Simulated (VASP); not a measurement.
# Na2PdF6 in VASP: single point with PBE

Aim: the single point of Na2PdF6 with PBE.

Program: VASP 6.6.1. These are calculated values, not measurements. Logs are shortened: lines on timing, memory, paths and dates and some standing lists are left out, and cuts for length are marked.

## (1) The cell of the first run

The typed cell holds 9 atoms: a = 5.350 Å, b = 5.350 Å, c = 4.367 Å, α = 90.00°, β = 90.00°, γ = 120.00°.

## (2) Single point, PBE

INCAR

```
SYSTEM = Na2PdF6
ALGO = Normal ; EDIFF = 1E-6
ENCUT = 600 ; GGA = PE
GGA_COMPAT = .False. ; ISIF = 2
ISMEAR = -1 ; LASPH = .True.
LCHARG = .True. ; LELF = .True.
LREAL = .False. ; LVHAR = .True.
LWAVE = .False. ; NBANDS = 43
NELM = 120 ; PREC = Accurate
SIGMA = 0.015
```

KPOINTS

```
k-points
0
Gamma
  6 6 6
  0 0 0
```

POSCAR

```
Na2PdF6
1.0
    5.3498010000      0.0000000000      0.0000000000
   -2.6749000000      4.6330660000      0.0000000000
    0.0000000000      0.0000000000      4.3672420000
F Pd Na
6 1 2
Direct
    0.1500000000      0.8500000000      0.2400000000
    0.1500000000      0.3000000000      0.2400000000
    0.7000000000      0.8500000000      0.2400000000
    0.8500000000      0.1500000000      0.7600000000
    0.3000000000      0.1500000000      0.7600000000
    0.8500000000      0.7000000000      0.7600000000
    0.0000000000      0.0000000000      0.0000000000
    0.6667000000      0.3333000000      0.7000000000
    0.3333000000      0.6667000000      0.3000000000
```

Potentials or basis: VASP PAW PBE potentials, release 64 (F, Pd, Na_pv).

Started as:

```bash
$ cat potpaw_PBE.64/F/POTCAR potpaw_PBE.64/Pd/POTCAR potpaw_PBE.64/Na_pv/POTCAR > POTCAR
$ mpirun -np 1 vasp_std > vasp.out
```

OUTCAR:

```text
SYSTEM = Na2PdF6
   EDIFF = 1E-6
   ENCUT = 600
   GGA = PE
   ISIF = 2
   ISMEAR = -1
   LASPH = .True.
   LREAL = .False.
   NELM = 120
   PREC = Accurate

 ion  position               nearest neighbor table
   1  0.150  0.850  0.240-   9 1.72   7 1.74
   2  0.150  0.300  0.240-   9 1.72   7 1.74
   3  0.700  0.850  0.240-   9 1.72   7 1.74
   4  0.850  0.150  0.760-   8 1.72   7 1.74
   5  0.300  0.150  0.760-   8 1.72   7 1.74
   6  0.850  0.700  0.760-   8 1.72   7 1.74
   7  0.000  0.000  0.000-   1 1.74   4 1.74   3 1.74   5 1.74   2 1.74   6 1.74
   8  0.667  0.333  0.700-   4 1.72   5 1.72   6 1.72
   9  0.333  0.667  0.300-   1 1.72   3 1.72   2 1.72

  LATTYP: Found a hexagonal cell.
 ALAT       =     5.3498010000
 C/A-ratio  =     0.8163372806

  Lattice vectors:

 A1 = (   5.3498010000,   0.0000000000,   0.0000000000)
 A2 = (  -2.6749000000,   4.6330660000,   0.0000000000)
 A3 = (   0.0000000000,   0.0000000000,   4.3672420000)

Analysis of symmetry for initial positions (statically):
=====================================================================
 Subroutine PRICEL returns:
 Original cell was already a primitive cell.

 Routine SETGRP: Setting up the symmetry group for a
 hexagonal supercell.

 Subroutine GETGRP returns: Found  4 space group operations
 (whereof  4 operations were pure point group operations)
 out of a pool of 24 trial point group operations.

The static configuration has the point symmetry C_2h.

Analysis of symmetry for dynamics (positions and initial velocities):
=====================================================================
 Subroutine PRICEL returns:
 Original cell was already a primitive cell.

 Routine SETGRP: Setting up the symmetry group for a
 hexagonal supercell.

 Subroutine GETGRP returns: Found  4 space group operations
 (whereof  4 operations were pure point group operations)
 out of a pool of 24 trial point group operations.

The dynamic configuration has the point symmetry C_2h.

 Subroutine INISYM returns: Found  4 space group operations
 (whereof  4 operations are pure point group operations),
 and found     1 'primitive' translations

----------------------------------------------------------------------------------------

                                     Primitive cell

  volume of cell :     108.2464

  direct lattice vectors                    reciprocal lattice vectors
     5.349801000  0.000000000  0.000000000     0.186922841  0.107919876  0.000000000
    -2.674900000  4.633066000  0.000000000     0.000000000  0.215839792  0.000000000
     0.000000000  0.000000000  4.367242000     0.000000000  0.000000000  0.228977464

  length of vectors
     5.349801000  5.349802853  4.367242000     0.215839866  0.215839792  0.228977464

  position of ions in fractional coordinates (direct lattice)
     0.150000000  0.850000000  0.240000000
     0.150000000  0.300000000  0.240000000
     0.700000000  0.850000000  0.240000000
     0.850000000  0.150000000  0.760000000
     0.300000000  0.150000000  0.760000000
     0.850000000  0.700000000  0.760000000
     0.000000000  0.000000000  0.000000000
     0.666700000  0.333300000  0.700000000
     0.333300000  0.666700000  0.300000000

  ion indices of the primitive-cell ions
   primitive index   ion index
                 1           1
                 2           2
                 3           3
                 4           4
                 5           5
                 6           6
                 7           7
                 8           8
                 9           9

----------------------------------------------------------------------------------------

 KPOINTS: k-points

Automatic generation of k-mesh.
 Grid dimensions read from file:
 generate k-points for:    6    6    6

 Generating k-lattice:

  Cartesian coordinates                     Fractional coordinates (reciprocal lattice)
     0.031153807  0.017986646  0.000000000     0.166666667 -0.000000000  0.000000000
     0.000000000  0.035973299  0.000000000     0.000000000  0.166666667  0.000000000
     0.000000000  0.000000000  0.038162911     0.000000000  0.000000000  0.166666667

  Length of vectors
     0.035973311  0.035973299  0.038162911

  Shift w.r.t. Gamma in fractional coordinates (k-lattice)
     0.000000000  0.000000000  0.000000000

 Subroutine IBZKPT returns following result:
 ===========================================

 Found     68 irreducible k-points:

 Following reciprocal coordinates:
            Coordinates               Weight
  0.000000  0.000000  0.000000      1.000000
  0.166667  0.000000  0.000000      4.000000
 -0.166667  0.166667  0.000000      2.000000
  0.333333  0.000000  0.000000      4.000000
 -0.333333  0.333333  0.000000      2.000000
  0.500000  0.000000  0.000000      2.000000
[... 16 lines left out ...]
  0.500000  0.000000  0.166667      4.000000
  0.500000  0.500000  0.166667      2.000000
 [... further k-points ...]
   k-points           NKPTS =     68   k-points in BZ     NKDIM =     68   number of bands    NBANDS=     43
   number of dos      NEDOS =    301   number of ions     NIONS =      9
   total plane-waves  NPLWV =  82944
   dimension x,y,z NGX =    48 NGY =   48 NGZ =   36
   dimension x,y,z NGXF=    96 NGYF=   96 NGZF=   72
   ions per type =               6   1   2
   NGX,Y,Z   is equivalent  to a cutoff of  14.92, 14.92, 13.70 a.u.
   NGXF,Y,Z  is equivalent  to a cutoff of  29.83, 29.83, 27.41 a.u.
 SYSTEM =  Na2PdF6
   PREC   = accura    normal or accurate (medium, high low for compatibility)
   ISTART =      0    job   : 0-new  1-cont  2-samecut
   ICHARG =      2    charge: 1-file 2-atom 10-const
   ISPIN  =      1    spin polarized calculation?
   LNONCOLLINEAR =      F non collinear calculations
   LSORBIT =      F    spin-orbit coupling
   LASPH  =      T    aspherical Exc in radial PAW
   ENCUT  =  600.0 eV  44.10 Ry    6.64 a.u.  10.68 10.68  8.72*2*pi/ulx,y,z
   NELM   =    120;   NELMIN=  2; NELMDL= -5     # of ELM steps
   EDIFF  = 0.1E-05   stopping-criterion for ELM
   LREAL  =      F    real-space projection
   EDIFFG = 0.1E-04   stopping-criterion for IOM
   NSW    =      0    number of steps for IOM
   IBRION =     -1    ionic relax: 0-MD 1-quasi-New 2-CG
   NFREE  =      0    steps in history (QN), initial steepest desc. (CG)
   ISIF   =      2    stress and relaxation
   ISYM   =      2    0-nonsym 1-usesym 2-fastsym
   POTIM  = 0.5000    time-step for ionic-motion
   TEBEG  =    0.0;   TEEND  =   0.0 temperature during run
   PSTRESS=    0.0 pullay stress
   NELECT =      66.0000    total number of electrons
   NUPDOWN=      -1.0000    fix difference up-down
   EMIN   =  10.00;   EMAX   =-10.00  energy-range for DOS
   EFERMI =   0.00;   METHOD = LEGACY
   ISMEAR =    -1;   SIGMA  =   0.01  broadening in eV -4-tet -1-fermi 0-gaus
   EFERMI_NEDOS =   21; number of points for ismear=-14 and -15
   IALGO  =     38    algorithm
   IMIX   =      4    mixing-type and parameters
     AMIX     =   0.40;   BMIX     =  1.00
     AMIX_MAG =   1.60;   BMIX_MAG =  1.00
  volume/ion in A,a.u.               =      12.03        81.16
  Fermi-wavevector in a.u.,A,eV,Ry     =   1.388199  2.623315 26.219734  1.927096
  Thomas-Fermi vector in A             =   2.512348
   LORBIT       =      0    0 simple, 1 ext, 2 COOP (PROOUT), +10 PAW based schemes
   GGA     = PE    functional components
   LHFCALC =     F    Hartree Fock is set to
   AEXX    =    0.0000 exact exchange contribution
   IVDW    =     0    specifies the selected vdW correction
   LEPSILON=     F    determine dielectric tensor
   LRPA    =     F    only Hartree local field effects (RPA)
 non-spin polarized calculation
  energy-cutoff  :      600.00
  volume of cell :      108.25
 maximum number of plane-waves:      3665
 NGX is ok and might be reduce to    48

 number of electron      66.0000018 magnetization

 Free energy of the ion-electron system (eV)
  ---------------------------------------------------
  ext. energy  EPLUGINS =         0.00000000
  ---------------------------------------------------
  free energy    TOTEN  =       -27.39911875 eV

  energy without entropy =      -27.39911875  energy(sigma->0) =      -27.39911875

 E-fermi :   1.3981     XC(G=0):  -9.2182

 val. band max:        1.0391458659   @ k =   0.3333   0.3333   0.5000
 cond. band min:       4.5817159322   @ k =   0.5000   0.0000   0.5000
 fundamental gap:      3.5425700663
 Fermi energy:         1.3981049365

 k-point     1 :       0.0000    0.0000    0.0000
  band No.  band energies     occupation
      1     -22.7198      2.00000
      2     -22.6446      2.00000
      3     -22.6432      2.00000
      4     -22.3573      2.00000
      5     -22.3557      2.00000
      6     -21.6275      2.00000
[... 35 lines left out ...]
     42      14.4539      0.00000
     43      15.7945      0.00000

 k-point     2 :       0.1667    0.0000    0.0000
  band No.  band energies     occupation
      1     -22.8725      2.00000
      2     -22.6402      2.00000
      3     -22.5914      2.00000
      4     -22.3632      2.00000
      5     -22.1708      2.00000
      6     -21.7008      2.00000
[... 35 lines left out ...]
     42      14.9212      0.00000
     43      15.1155      0.00000

 k-point     3 :      -0.1667    0.1667    0.0000
  band No.  band energies     occupation
      1     -22.8729      2.00000
      2     -22.6391      2.00000
      3     -22.5923      2.00000
      4     -22.3620      2.00000
      5     -22.1718      2.00000
      6     -21.7007      2.00000
[... 35 lines left out ...]
     42      14.9215      0.00000
     43      15.1161      0.00000

 k-point     4 :       0.3333    0.0000    0.0000
  band No.  band energies     occupation
      1     -23.0431      2.00000
      2     -22.6316      2.00000
      3     -22.4444      2.00000
      4     -22.3764      2.00000
      5     -22.0215      2.00000
      6     -21.7936      2.00000
[... 863 lines left out ...]
     42      14.9470      0.00000
     43      15.0143      0.00000

 k-point    23 :       0.5000    0.0000    0.1667
  band No.  band energies     occupation
      1     -23.0641      2.00000
      2     -22.6612      2.00000
      3     -22.3475      2.00000
      4     -22.3214      2.00000
      5     -22.1807      2.00000
      6     -21.7145      2.00000
[... 35 lines left out ...]
     42      14.9060      0.00000
     43      15.2930      0.00000

 k-point    24 :       0.5000    0.5000    0.1667
  band No.  band energies     occupation
      1     -23.0648      2.00000
      2     -22.6601      2.00000
      3     -22.3463      2.00000
      4     -22.3226      2.00000
      5     -22.1810      2.00000
      6     -21.7145      2.00000
[... 35 lines left out ...]
     42      14.9054      0.00000
     43      15.2934      0.00000

 [... further k-points ...]

------------------------ aborting loop because EDIFF is reached ----------------------------------------

  FORCE on cell =-STRESS in cart. coord.  units (eV):
  Direction    XX          YY          ZZ          XY          YZ          ZX
  --------------------------------------------------------------------------------------
  -------------------------------------------------------------------------------------
  Total       51.8520410     51.8279573     27.8811504     -0.0208986     -0.0032516      0.0056320
  in kB      767.4729290    767.1164609    412.6747524     -0.3093244     -0.0481276      0.0833607
  external PRESSURE =     649.0880474 kB  Pullay stress =       0.0000000 kB

 VOLUME and BASIS-vectors are now :
 -----------------------------------------------------------------------------
  energy-cutoff  :      600.00
  volume of cell :      108.25
      direct lattice vectors                 reciprocal lattice vectors
     5.349801000  0.000000000  0.000000000     0.186922841  0.107919876  0.000000000
    -2.674900000  4.633066000  0.000000000     0.000000000  0.215839792  0.000000000
     0.000000000  0.000000000  4.367242000     0.000000000  0.000000000  0.228977464

 POSITION                                       TOTAL-FORCE (eV/Angst)
 -----------------------------------------------------------------------------------
     -1.47119      3.93811      1.04814         0.275204     -0.158889      2.327386
      0.00000      1.38992      1.04814         0.000575      0.330450      2.329945
      1.47120      3.93811      1.04814        -0.285891     -0.165723      2.329945
      4.14610      0.69496      3.31910        -0.275204      0.158889     -2.327386
      1.20371      0.69496      3.31910         0.285891      0.165723     -2.329945
      2.67490      3.24315      3.31910        -0.000575     -0.330450     -2.329945
      0.00000      0.00000      0.00000        -0.000000      0.000000      0.000000
      2.67517      1.54420      3.05707        -0.010344      0.005972     -2.844948
     -0.00027      3.08887      1.31017         0.010344     -0.005972      2.844948
 -----------------------------------------------------------------------------------
    total drift:                                0.000000      0.000000     -0.000000

  FREE ENERGIE OF THE ION-ELECTRON SYSTEM (eV)
  ---------------------------------------------------
  free  energy   TOTEN  =       -27.3991187507 eV

  energy  without entropy=      -27.3991187507  energy(sigma->0) =      -27.39911875
```

Wall time 8.2 min (1 thread of Intel Xeon (Emerald Rapids), shared host); peak memory 0.48 GiB.

Results:

* Free energy: -27.3991 eV
* Pressure: 64.9 GPa
* Largest force: 2.845 eV/Å
* Band gap on the k mesh: 3.54 eV (least direct gap 3.56 eV)

Forces on the atoms (eV/Å):
```
F    0.275 -0.159  2.327
F    0.001  0.330  2.330
F   -0.286 -0.166  2.330
F   -0.275  0.159 -2.327
F    0.286  0.166 -2.330
F   -0.001 -0.330 -2.330
Pd   0.000  0.000  0.000
Na  -0.010  0.006 -2.845
Na   0.010 -0.006  2.845
```

Stress tensor (GPa, compression positive):
```
76.75 -0.03  0.01
-0.03 76.71  0.00
 0.01  0.00 41.27
```

Levels at points of the mesh, in eV from the valence-band top:
```
           k point  band 31  band 32  band 33  band 34  band 35  band 36
(0.00, 0.00, 0.00)    -0.68    -0.39    -0.39     3.95     3.95     4.84
(0.50, 0.00, 0.00)    -0.59    -0.40    -0.16     3.71     3.97     6.59
(0.50, 0.50, 0.00)    -0.59    -0.40    -0.16     3.71     3.97     6.59
(0.00, 0.00, 0.50)    -0.62    -0.62    -0.20     3.93     3.93     6.83
(0.50, 0.00, 0.50)    -0.67    -0.44    -0.02     3.54     3.91     7.89
(0.50, 0.50, 0.50)    -0.66    -0.44    -0.02     3.54     3.91     7.89
```

Caveat: the stress differs along the axes, from 41 to 77 GPa; forces of over 1 eV/Å act on the atoms, so gaps and moduli don't describe the material at rest. A k mesh can miss the band edges.
